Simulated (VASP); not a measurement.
Input of a VASP 6.6.1 run:

File INCAR:

```
PREC     = Accurate       # precision mode
ENCUT    = 500            # plane-wave cutoff, eV
EDIFF    = 1E-6           # SCF threshold, eV
ISMEAR   = 0              # smearing method
SIGMA    = 0.1            # smearing width, eV
LREAL    = False          # projectors in reciprocal space
LASPH    = True           # aspherical terms in the spheres
NELM     = 120            # most SCF steps
ALGO     = Normal         # electronic algorithm
ISIF     = 2              # what is computed and relaxed
LWAVE    = False          # write WAVECAR
LCHARG   = True           # write CHGCAR
GGA      = PE             # functional
LELF     = True           # ELF
LVHAR    = True         
NBANDS   = 38             # bands
GGA_COMPAT= False
```

The input KPOINTS:

```
regular mesh
0
Gamma
  4 4 2
```

Contents of POSCAR:

```
Ba2HgW2
1.0
    3.7988395547      0.0000000000      0.0000000000
    0.0000000000      3.7988395547      0.0000000000
    0.0000000000      0.0000000000      9.8409366658
Ba Hg W
2 1 2
Direct
    0.5000000000      0.5000000000      0.7808473753
    0.5000000000      0.5000000000      0.2191526247
    0.0000000000      0.0000000000      0.0000000000
    0.5000000000      0.0000000000      0.5000000000
    0.0000000000      0.5000000000      0.5000000000
```

Potentials or basis: VASP PAW PBE potentials, release 64 (Ba_sv, Hg, W_sv).

The run is started by

```bash
$ cat potpaw_PBE.64/Ba_sv/POTCAR potpaw_PBE.64/Hg/POTCAR potpaw_PBE.64/W_sv/POTCAR > POTCAR
$ mpirun -np 1 vasp_std > vasp.out
```

Predict the pressure.

2.5 GPa.

Estimate the largest force.

0.071 eV/Å.

Estimate the band gap on the k mesh.

zero (bands 30 and 31 overlap by 0.92 eV).

Forces on the atoms (eV/Å):
```
Ba   0.000  0.000  0.071
Ba   0.000  0.000 -0.071
Hg   0.000  0.000  0.000
W    0.000  0.000  0.000
W    0.000  0.000  0.000
```

Caveat: the k points lie up to 0.41 Å⁻¹ apart, too coarse for converged energies and pressures of a metal; spin-orbit coupling is left out, which moves the levels of the heavy elements.

Timing: the PBE single point behind this (5 atoms in its input) took 2 min on one MPI rank of Intel Xeon 8481C. The host was shared with other jobs.
